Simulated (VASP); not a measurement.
# Co (P6_3/mmc) in VASP: settings compared, part 2 of 2

VASP 6.6.1.

## (3) Electric field gradients, PBE, collinear spin, ferromagnetic start

Input file INCAR:

```
SYSTEM = Co
PREC     = Accurate       ! precision mode
ENCUT    = 520            ! plane-wave cutoff, eV
EDIFF    = 1E-8           ! SCF threshold, eV
ISMEAR   = -1             ! smearing method
SIGMA    = 0.02           ! smearing width, eV
LREAL    = .False.        ! projectors in reciprocal space
LASPH    = .True.         ! aspherical terms in the spheres
NELM     = 150            ! most SCF steps
ALGO     = Normal         ! electronic algorithm
ISIF     = 2              ! what is computed and relaxed
LWAVE    = .False.        ! write WAVECAR
LCHARG   = .False.        ! write CHGCAR
ISPIN    = 2              ! spin polarisation
MAGMOM   = 2 2            ! initial moments
LORBIT   = 11             ! projections on sites
LMAXMIX  = 4              ! l up to which the mixer works
GGA      = PE             ! functional
LEFG     = .True.       
NBANDS   = 20             ! bands
```

Input file KPOINTS:

```
regular mesh
0
Gamma
  20 20 11
  0 0 0
```

Input file POSCAR:

```
Co
1.0
    2.5054000000      0.0000000000      0.0000000000
   -1.2527000000      2.1697400466      0.0000000000
    0.0000000000      0.0000000000      4.0893000000
Co
2
Direct
    0.3333333333      0.6666666667      0.2500000000
    0.6666666667      0.3333333333      0.7500000000
```

Potentials or basis: VASP PAW PBE potentials, release 64 (Co).

The run is started by

```
$ cat potpaw_PBE.64/Co/POTCAR > POTCAR
$ mpirun -np 1 vasp_std > vasp.out
```

OUTCAR:

```text
SYSTEM = Co
   PREC = Accurate
   ENCUT = 520
   EDIFF = 1E-8
   ISMEAR = -1
   LREAL = .False.
   LASPH = .True.
   NELM = 150
   ISIF = 2
   ISPIN = 2
   LORBIT = 11
   GGA = PE

 ion  position               nearest neighbor table
   1  0.333  0.667  0.250-   2 2.50   2 2.50   2 2.50   2 2.50   2 2.50   2 2.50
   2  0.667  0.333  0.750-   1 2.50   1 2.50   1 2.50   1 2.50   1 2.50   1 2.50

  LATTYP: Found a hexagonal cell.
 ALAT       =     2.5054000000
 C/A-ratio  =     1.6321944600

  Lattice vectors:

 A1 = (   2.5054000000,   0.0000000000,   0.0000000000)
 A2 = (  -1.2527000000,   2.1697400466,   0.0000000000)
 A3 = (   0.0000000000,   0.0000000000,   4.0893000000)

Analysis of symmetry for initial positions (statically):
=====================================================================
 Subroutine PRICEL returns:
 Original cell was already a primitive cell.

 Routine SETGRP: Setting up the symmetry group for a
 hexagonal supercell.

 Subroutine GETGRP returns: Found 24 space group operations
 (whereof 12 operations were pure point group operations)
 out of a pool of 24 trial point group operations.

The static configuration has the point symmetry D_3d.
 The point group associated with its full space group is D_6h.

Analysis of symmetry for dynamics (positions and initial velocities):
=====================================================================
 Subroutine PRICEL returns:
 Original cell was already a primitive cell.

 Routine SETGRP: Setting up the symmetry group for a
 hexagonal supercell.
[... 1292 lines left out ...]
  --------------------------------------------------------------------------------------
  -------------------------------------------------------------------------------------
  Total       -0.6369816     -0.6369816     -0.9881422     -0.0000000     -0.0000000     -0.0000000
  in kB      -45.9096217    -45.9096217    -71.2190638     -0.0000000     -0.0000000     -0.0000000
  external PRESSURE =     -54.3461024 kB  Pullay stress =       0.0000000 kB

 VOLUME and BASIS-vectors are now :
 -----------------------------------------------------------------------------
  energy-cutoff  :      520.00
  volume of cell :       22.23
      direct lattice vectors                 reciprocal lattice vectors
     2.505400000  0.000000000  0.000000000     0.399137862  0.230442352  0.000000000
    -1.252700000  2.169740047  0.000000000     0.000000000  0.460884704  0.000000000
     0.000000000  0.000000000  4.089300000     0.000000000  0.000000000  0.244540630

 POSITION                                       TOTAL-FORCE (eV/Angst)
 -----------------------------------------------------------------------------------
     -0.00000      1.44649      1.02232        -0.000000     -0.000000      0.000000
      1.25270      0.72325      3.06697         0.000000      0.000000      0.000000
 -----------------------------------------------------------------------------------
    total drift:                                0.000000      0.000000     -0.000000

  FREE ENERGIE OF THE ION-ELECTRON SYSTEM (eV)
  ---------------------------------------------------
  free  energy   TOTEN  =       -14.0625707739 eV

  energy  without entropy=      -14.0604086165  energy(sigma->0) =      -14.06148970

 Electric field gradients (V/A^2)
---------------------------------------------------------------------
 ion       V_xx      V_yy      V_zz      V_xy      V_xz      V_yz
---------------------------------------------------------------------
   1       0.297     0.296    -0.593    -0.001     0.000    -0.000
   2       0.297     0.296    -0.593    -0.001    -0.000     0.000
---------------------------------------------------------------------

 Electric field gradients after diagonalization (V/A^2)
 (convention: |V_zz| > |V_xx| > |V_yy|)
----------------------------------------------------------------------
 ion       V_xx      V_yy      V_zz     asymmetry (V_yy - V_xx)/ V_zz
----------------------------------------------------------------------
   1       0.298     0.295    -0.593       0.004
   2       0.298     0.295    -0.593       0.004
----------------------------------------------------------------------

           NMR quadrupolar parameters

 Cq : quadrupolar parameter    Cq=e*Q*V_zz/h
 eta: asymmetry parameters     (V_yy - V_xx)/ V_zz
 Q  : nuclear electric quadrupole moment in mb (millibarn)
----------------------------------------------------------------------
 ion       Cq(MHz)       eta       Q (mb)
----------------------------------------------------------------------
   1      -0.001       0.004       1.000
   2      -0.001       0.004       1.000
----------------------------------------------------------------------

 total charge

# of ion       s       p       d       tot
------------------------------------------
    1        0.478   0.500   7.249   8.227
    2        0.478   0.500   7.249   8.227
--------------------------------------------------
tot          0.957   1.000  14.497  16.454

 magnetization (x)

# of ion       s       p       d       tot
------------------------------------------
    1       -0.015  -0.055   1.711   1.641
    2       -0.015  -0.055   1.711   1.641
--------------------------------------------------
tot         -0.030  -0.110   3.422   3.282
```

OSZICAR:

```text
N       E                     dE             d eps       ncg     rms          rms(c)
DAV:   1     0.851836915739E+02    0.85184E+02   -0.82761E+03 22264   0.123E+03
DAV:   2    -0.115814886796E+02   -0.96765E+02   -0.87065E+02 21424   0.215E+02
DAV:   3    -0.160825307537E+02   -0.45010E+01   -0.43194E+01 23944   0.564E+01
DAV:   4    -0.161502977337E+02   -0.67767E-01   -0.67716E-01 26072   0.610E+00
DAV:   5    -0.161521640304E+02   -0.18663E-02   -0.18662E-02 24576   0.948E-01    0.146E+01
DAV:   6    -0.145283973647E+02    0.16238E+01   -0.78051E+00 23940   0.566E+01    0.714E+00
DAV:   7    -0.140962843864E+02    0.43211E+00   -0.12389E+00 24528   0.208E+01    0.378E+00
DAV:   8    -0.140774827588E+02    0.18802E-01   -0.15505E-02 27608   0.116E+00    0.164E+00
DAV:   9    -0.140632898740E+02    0.14193E-01   -0.29041E-03 33860   0.962E-01    0.423E-01
DAV:  10    -0.140625906168E+02    0.69926E-03   -0.71259E-04 27592   0.317E-01    0.477E-02
DAV:  11    -0.140625712379E+02    0.19379E-04   -0.37133E-05 28456   0.655E-02    0.336E-02
DAV:  12    -0.140625716093E+02   -0.37141E-06   -0.37737E-06 24312   0.215E-02    0.181E-02
DAV:  13    -0.140625708728E+02    0.73651E-06   -0.14229E-06 31972   0.136E-02    0.284E-03
DAV:  14    -0.140625709228E+02   -0.50027E-07   -0.26191E-07 22952   0.450E-03    0.102E-03
DAV:  15    -0.140625707190E+02    0.20387E-06   -0.34508E-09 16220   0.765E-04    0.757E-04
DAV:  16    -0.140625707520E+02   -0.33014E-07   -0.18608E-09 11224   0.460E-04    0.211E-04
DAV:  17    -0.140625707727E+02   -0.20745E-07   -0.54924E-10 11040   0.168E-04    0.204E-05
DAV:  18    -0.140625707739E+02   -0.12099E-08   -0.13302E-10 10904   0.941E-05
   1 F= -.14062571E+02 E0= -.14061490E+02  d E =-.216216E-02  mag=     3.2304
```

stdout:

```text
POSCAR found type information on POSCAR Co
 POSCAR found :  1 types and       2 ions
 scaLAPACK will be used
 LDA part: xc-table for (Slater+PW92), standard interpolation
 POSCAR, INCAR and KPOINTS ok, starting setup
 FFT: planning ... GRIDC
 FFT: planning ... GRID_SOFT
 FFT: planning ... GRID
 WAVECAR not read
 entering main loop
ion   1

ion   2
```

Run time: 3.7 min. Hardware: 1 thread of Intel Xeon Platinum 8488C (Sapphire Rapids), shared host; peak memory 0.27 GiB.

Results:

* Free energy: -14.0626 eV
* Pressure: -5.4 GPa
* Net moment: 3.23 μB per cell
* Site moments: Co +1.64 μB
* Largest electric field gradient by atom: Co -0.6 V/Å²
* Valence electrons inside the program's atomic spheres: Co 8.23

Levels at points of the mesh, in eV from the Fermi level:
Spin up:
| k point | band 8 | band 9 | band 10 | band 11 | band 12 | band 13 | band 14 | band 15 |
| --- | --- | --- | --- | --- | --- | --- | --- | --- |
| (0.00, 0.00, 0.00) | -1.90 | -1.90 | -0.88 | -0.88 | -0.16 | 6.01 | 21.89 | 24.30 |
| (0.50, 0.00, 0.00) | -0.71 | -0.68 | -0.58 | 1.26 | 3.23 | 9.44 | 10.06 | 12.46 |
Spin down:
```csv
k point,band 3,band 4,band 5,band 6,band 7,band 8,band 9,band 10,band 11,band 12
"(0.00, 0.00, 0.00)",-1.00,-0.91,-0.91,-0.57,-0.57,-0.24,-0.11,-0.11,1.03,1.03
"(0.50, 0.00, 0.00)",-3.13,-1.77,-1.02,-1.01,-0.62,1.17,1.26,1.32,2.47,4.19
```

Electric field gradients, principal values (V/Å²):
```tsv
atom	least	middle	greatest (by size)
1 Co	0.295	0.298	-0.593
2 Co	0.295	0.298	-0.593
```

Caveat: the cell stands under tension; without QUAD_EFG the Cq values of the log hold for a quadrupole moment of 1 mb, not for the nuclei.

## (4) Electric field gradients, PBEsol, collinear spin, ferromagnetic start

Input file INCAR:

```
SYSTEM = Co
  ALGO = Normal
  EDIFF = 1E-8
  ENCUT = 520
  GGA = PS
  ISIF = 2
  ISMEAR = -1
  ISPIN = 2
  LASPH = .True.
  LCHARG = .False.
  LEFG = .True.
  LMAXMIX = 4
  LORBIT = 11
  LREAL = .False.
  LWAVE = .False.
  MAGMOM = 2 2
  NBANDS = 20
  NELM = 150
  PREC = Accurate
  SIGMA = 0.05
```

Input file KPOINTS:

```
k-points
0
Gamma
  21 21 11
  0 0 0
```

POSCAR is that of step 3.

Potentials or basis: VASP PAW PBE potentials, release 64 (Co).

The run is started by

```
$ cat potpaw_PBE.64/Co/POTCAR > POTCAR
$ mpirun -np 1 vasp_std > vasp.out
```

OUTCAR:

```text
SYSTEM = Co
   EDIFF = 1E-8
   ENCUT = 520
   GGA = PS
   ISIF = 2
   ISMEAR = -1
   ISPIN = 2
   LASPH = .True.
   LORBIT = 11
   LREAL = .False.
   NELM = 150
   PREC = Accurate

 ion  position               nearest neighbor table
   1  0.333  0.667  0.250-   2 2.50   2 2.50   2 2.50   2 2.50   2 2.50   2 2.50
   2  0.667  0.333  0.750-   1 2.50   1 2.50   1 2.50   1 2.50   1 2.50   1 2.50

  LATTYP: Found a hexagonal cell.
 ALAT       =     2.5054000000
 C/A-ratio  =     1.6321944600

  Lattice vectors:

 A1 = (   2.5054000000,   0.0000000000,   0.0000000000)
 A2 = (  -1.2527000000,   2.1697400466,   0.0000000000)
 A3 = (   0.0000000000,   0.0000000000,   4.0893000000)

Analysis of symmetry for initial positions (statically):
=====================================================================
 Subroutine PRICEL returns:
 Original cell was already a primitive cell.

 Routine SETGRP: Setting up the symmetry group for a
 hexagonal supercell.

 Subroutine GETGRP returns: Found 24 space group operations
 (whereof 12 operations were pure point group operations)
 out of a pool of 24 trial point group operations.

The static configuration has the point symmetry D_3d.
 The point group associated with its full space group is D_6h.

[... 1323 lines left out ...]
  free  energy   TOTEN  =       -15.3995874220 eV

  energy  without entropy=      -15.3832172206  energy(sigma->0) =      -15.39140232

 Electric field gradients (V/A^2)
---------------------------------------------------------------------
 ion       V_xx      V_yy      V_zz      V_xy      V_xz      V_yz
---------------------------------------------------------------------
   1       0.428     0.427    -0.856    -0.001     0.000    -0.000
   2       0.428     0.427    -0.856    -0.001    -0.000     0.000
---------------------------------------------------------------------

 Electric field gradients after diagonalization (V/A^2)
 (convention: |V_zz| > |V_xx| > |V_yy|)
----------------------------------------------------------------------
 ion       V_xx      V_yy      V_zz     asymmetry (V_yy - V_xx)/ V_zz
----------------------------------------------------------------------
   1       0.429     0.427    -0.856       0.003
   2       0.429     0.427    -0.856       0.003
----------------------------------------------------------------------

           NMR quadrupolar parameters

 Cq : quadrupolar parameter    Cq=e*Q*V_zz/h
 eta: asymmetry parameters     (V_yy - V_xx)/ V_zz
 Q  : nuclear electric quadrupole moment in mb (millibarn)
----------------------------------------------------------------------
 ion       Cq(MHz)       eta       Q (mb)
----------------------------------------------------------------------
   1      -0.002       0.003       1.000
   2      -0.002       0.003       1.000
----------------------------------------------------------------------

 total charge

# of ion       s       p       d       tot
------------------------------------------
    1        0.479   0.504   7.241   8.224
    2        0.479   0.504   7.241   8.224
--------------------------------------------------
tot          0.958   1.008  14.482  16.449

 magnetization (x)

# of ion       s       p       d       tot
------------------------------------------
    1       -0.014  -0.050   1.706   1.641
    2       -0.014  -0.050   1.706   1.641
--------------------------------------------------
tot         -0.029  -0.101   3.411   3.282
```

OSZICAR:

```text
N       E                     dE             d eps       ncg     rms          rms(c)
DAV:   1     0.836835965073E+02    0.83684E+02   -0.82128E+03 24220   0.122E+03
DAV:   2    -0.134273149346E+02   -0.97111E+02   -0.87351E+02 23360   0.215E+02
DAV:   3    -0.178611499329E+02   -0.44338E+01   -0.42457E+01 26236   0.558E+01
DAV:   4    -0.179282225671E+02   -0.67073E-01   -0.67022E-01 28380   0.605E+00
DAV:   5    -0.179301157022E+02   -0.18931E-02   -0.18930E-02 26612   0.963E-01    0.155E+01
DAV:   6    -0.159622951353E+02    0.19678E+01   -0.91528E+00 26072   0.617E+01    0.749E+00
DAV:   7    -0.154381700251E+02    0.52413E+00   -0.15038E+00 26644   0.228E+01    0.378E+00
DAV:   8    -0.154167139446E+02    0.21456E-01   -0.16213E-02 31628   0.119E+00    0.159E+00
DAV:   9    -0.154008625109E+02    0.15851E-01   -0.30175E-03 38044   0.970E-01    0.472E-01
DAV:  10    -0.153997682743E+02    0.10942E-02   -0.45583E-04 29896   0.241E-01    0.170E-01
DAV:  11    -0.153996012129E+02    0.16706E-03   -0.94129E-05 34640   0.152E-01    0.325E-02
DAV:  12    -0.153995920358E+02    0.91771E-05   -0.67986E-06 25128   0.227E-02    0.195E-02
DAV:  13    -0.153995875406E+02    0.44952E-05   -0.23861E-06 35844   0.167E-02    0.990E-03
DAV:  14    -0.153995875732E+02   -0.32616E-07   -0.27297E-07 27248   0.425E-03    0.262E-03
DAV:  15    -0.153995873649E+02    0.20834E-06   -0.19524E-08 24032   0.187E-03    0.961E-04
DAV:  16    -0.153995873956E+02   -0.30649E-07   -0.24672E-09 12392   0.520E-04    0.476E-04
DAV:  17    -0.153995874159E+02   -0.20356E-07   -0.46726E-10 12036   0.215E-04    0.133E-04
DAV:  18    -0.153995874220E+02   -0.61002E-08   -0.12639E-10 11916   0.945E-05
   1 F= -.15399587E+02 E0= -.15391402E+02  d E =-.163702E-01  mag=     3.2427
```

stdout:

```text
POSCAR found type information on POSCAR Co
 POSCAR found :  1 types and       2 ions
 scaLAPACK will be used
 -----------------------------------------------------------------------------
|                                                                             |
|                                                                             |
|     You enforced a specific xc type in the INCAR file but a different       |
|     I HOPE YOU KNOW WHAT YOU ARE DOING!                                     |
|                                                                             |
 -----------------------------------------------------------------------------

 LDA part: xc-table for (Slater+PW92), standard interpolation
 POSCAR, INCAR and KPOINTS ok, starting setup
 FFT: planning ... GRIDC
 FFT: planning ... GRID_SOFT
 FFT: planning ... GRID
 WAVECAR not read
 entering main loop
ion   1

ion   2
```

Wall time 4.2 min (1 thread of Intel Xeon Platinum 8488C (Sapphire Rapids), shared host); peak memory 0.28 GiB.

Results:

```yaml
Free_energy: -15.3996 eV
Pressure: -14.9 GPa
Net_moment: 3.24 μB per cell
Site_moments: Co +1.64 μB
Largest_electric_field_gradient_by_atom: Co -0.9 V/Å²
Valence_electrons_inside_the_program's_atomic_spheres: Co 8.22
```

Stress tensor (GPa, compression positive):
```
-13.99   0.00   0.00
  0.00 -13.99   0.00
  0.00   0.00 -16.61
```

Electric field gradients, principal values (V/Å²):
| atom | least | middle | greatest (by size) |
| --- | --- | --- | --- |
| 1 Co | 0.427 | 0.429 | -0.856 |
| 2 Co | 0.427 | 0.429 | -0.856 |

Caveat: the cell stands under tension; without QUAD_EFG the Cq values of the log hold for a quadrupole moment of 1 mb, not for the nuclei; the PAW data sets were made with another functional, which shifts forces and pressure a little.

## (5) Summary

| level | k mesh | smearing | gap on the mesh (eV) | pressure (GPa) | moment (μB) |
| --- | --- | --- | --- | --- | --- |
| r2SCAN | 21 × 21 × 11 | fermi-dirac 0.05 eV | none | -9.7 | 3.50 |
| PBE | 20 × 20 × 11 | fermi-dirac 0.02 eV | none | -5.4 | 3.23 |
| PBEsol | 21 × 21 × 11 | fermi-dirac 0.05 eV | none | -14.9 | 3.24 |

Alike in all rows: task electric field gradients; potentials or basis VASP PAW PBE potentials, release 64 (Co); spin collinear, ferromagnetic start; cell as given; cutoff (eV) 520.

The pressure there spans -14.9 GPa (PBEsol) to -5.4 GPa (PBE); a positive pressure means that this level wants a larger cell, a negative one a smaller.

Caveats: the cell stands under tension; the PAW data sets were made with another functional, which shifts forces and pressure a little (at least some runs).

Total energies depend on the potentials used, so only differences within one code and one set of settings carry meaning.
